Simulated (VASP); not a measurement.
**SiC: single point with LDA**

SiC:

```
Si C
1.0
     3.05641    0.00000    0.00000
    -1.52821    2.64693    0.00000
     0.00000    0.00000    5.01604
Si C
2 2
Direct
  0.33333 0.66667 0.00060
  0.66667 0.33333 0.50060
  0.33333 0.66667 0.37640
  0.66667 0.33333 0.87640
```

| Quantity | Value |
| --- | --- |
| Program | VASP 6.6.1 |
| Task | single point |
| Functional | LDA |
| Potentials or basis | VASP PAW LDA potentials, release 64 (Si, C) |
| Cutoff | 600 eV |
| k mesh | 12 × 12 × 6 |
| Occupations | gaussian, width 0.02 eV |
| Spin | no spin polarisation |

- Pressure: 0.2 GPa
- Band gap on the k mesh: 2.12 eV (least direct gap 3.91 eV)

Levels at points of the mesh, in eV from the valence-band top:
| k point | band 4 | band 5 | band 6 | band 7 | band 8 | band 9 | band 10 | band 11 | band 12 | band 13 |
| --- | --- | --- | --- | --- | --- | --- | --- | --- | --- | --- |
| (0.00, 0.00, 0.00) | -1.33 | -1.33 | -0.11 | 0.00 | 0.00 | 4.92 | 6.42 | 6.67 | 6.67 | 7.82 |
| (0.50, 0.00, 0.00) | -6.32 | -5.51 | -3.37 | -3.36 | -1.20 | 2.71 | 4.16 | 6.95 | 7.11 | 10.11 |
| (0.00, 0.00, 0.50) | -4.46 | -0.72 | -0.72 | -0.72 | -0.72 | 6.00 | 6.00 | 7.35 | 7.35 | 7.35 |
| (0.50, 0.00, 0.50) | -8.37 | -2.48 | -2.48 | -2.35 | -2.35 | 3.25 | 3.25 | 5.23 | 5.23 | 10.39 |

It took 26 s on 1 thread of Intel(R) Xeon(R) Processor (Emerald Rapids), on a shared host, peak memory 0.17 GiB.

A k mesh can miss the band edges.
